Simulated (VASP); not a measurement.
Here is a VASP 6.6.1 calculation.

The input INCAR:

```
  PREC = Accurate
  ENCUT = 520
  EDIFF = 1E-6
  ISMEAR = 0
  SIGMA = 0.01
  LREAL = F
  LASPH = T
  NELM = 100
  ALGO = Normal
  ISIF = 2
  LWAVE = F
  LCHARG = T
  GGA = PE
  LELF = T
  LVHAR = T
  NBANDS = 24
```

KPOINTS

```
regular mesh
0
Gamma
  6 6 4
```

File POSCAR:

```
BaCaS2
1.0
    4.3337646548      0.0000000000      0.0000000000
    0.0000000000      4.3337646548      0.0000000000
    0.0000000000      0.0000000000      6.1186360048
Ca S Ba
1 2 1
Direct
    0.0000000000      0.0000000000      0.0000000000
    0.0000000000      0.0000000000      0.5000000000
    0.5000000000      0.5000000000      0.0000000000
    0.5000000000      0.5000000000      0.5000000000
```

Potentials or basis: VASP PAW PBE potentials, release 64 (Ca_sv, S, Ba_sv).

The run is started by

```sh
$ cat potpaw_PBE.64/Ca_sv/POTCAR potpaw_PBE.64/S/POTCAR potpaw_PBE.64/Ba_sv/POTCAR > POTCAR
$ mpirun -np 1 vasp_std > vasp.out
```

Task: What does it give for the pressure?

Result: 0.7 GPa.

Task: Predict the band gap on the k mesh.

Result: 2.14 eV.

Caveat: spin-orbit coupling is left out, which moves the levels of the heavy elements. A k mesh can miss the band edges.

Timing: the PBE single point behind this (4 atoms in its input) took 1.7 min of wall time on one MPI rank of Intel Xeon 8259CL. The host was shared with other jobs, which can slow a run.
